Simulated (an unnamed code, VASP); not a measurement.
## AlB2Sb3 in VASP and in the unnamed code

```xyz
6
Lattice="5.9249 0.0000 0.0000 0.0000 5.9249 0.0000 0.0000 0.0000 8.0796" Properties=species:S:1:pos:R:3 pbc="T T T"
Al    2.9625    2.9625    0.0000
B     2.9625    2.9625    6.1076
B     2.9625    2.9625    1.9721
Sb    2.9625    2.9625    4.0398
Sb    2.9625    0.0000    4.0398
Sb    0.0000    2.9625    4.0398
```

Alike in both runs: task relaxation of cell and atoms; functional PBE; k mesh 6 × 6 × 6; occupations gaussian, width 0.1 eV; no spin polarisation.

|  | VASP | unnamed code |
| --- | --- | --- |
| version | VASP 6.6.1 | unnamed code |
| potentials or method | VASP PAW PBE potentials, release 64 (Al, B, Sb) | scalar-relativistic, plane waves, PAW |
| plane-wave cutoff (eV) | 500 | 420 |
| valence electrons in the cell | 24 | 54 |

|  | VASP | unnamed code | unnamed code less VASP |
| --- | --- | --- | --- |
| gap on the k mesh at the Fermi level, each at its own relaxed structure (eV) | none | none | - |
| relaxed volume (Å³/atom) | 47.06 | 46.98 | -0.073 |
| relaxed length of the cell vector where the two differ most in proportion (Å) | 8.101 | 8.082 | -0.0186 |

A gap of «none» marks a metal or a gap that the smearing closes. VASP's potentials hold 24 valence electrons a cell and the unnamed code's 54, so a difference there can come from the potentials and not from the codes. The unnamed code's warnings: xc potential rough in thin density.

Spin-orbit coupling is off throughout.

Cost of the runs:

|  | VASP | unnamed code |
| --- | --- | --- |
| wall time | not given | 97 s |
| run on | 1 core | 1 thread |
| processor | virtual AMD Turin | Arm Neoverse V2 |
| launch command | `mpirun -np 1 vasp_std > vasp.out` | `dft run input.yaml --threads 1 --pin off --max-ram 2560MiB --backend cpu --events-out ev --progress --plain --runs-dir out` |

Each run was timed once on a host shared with other jobs, which can slow it. The unnamed code's time covers its whole relaxation, of 4 steps. The unnamed code was a development build. These times show the scale of the cost.
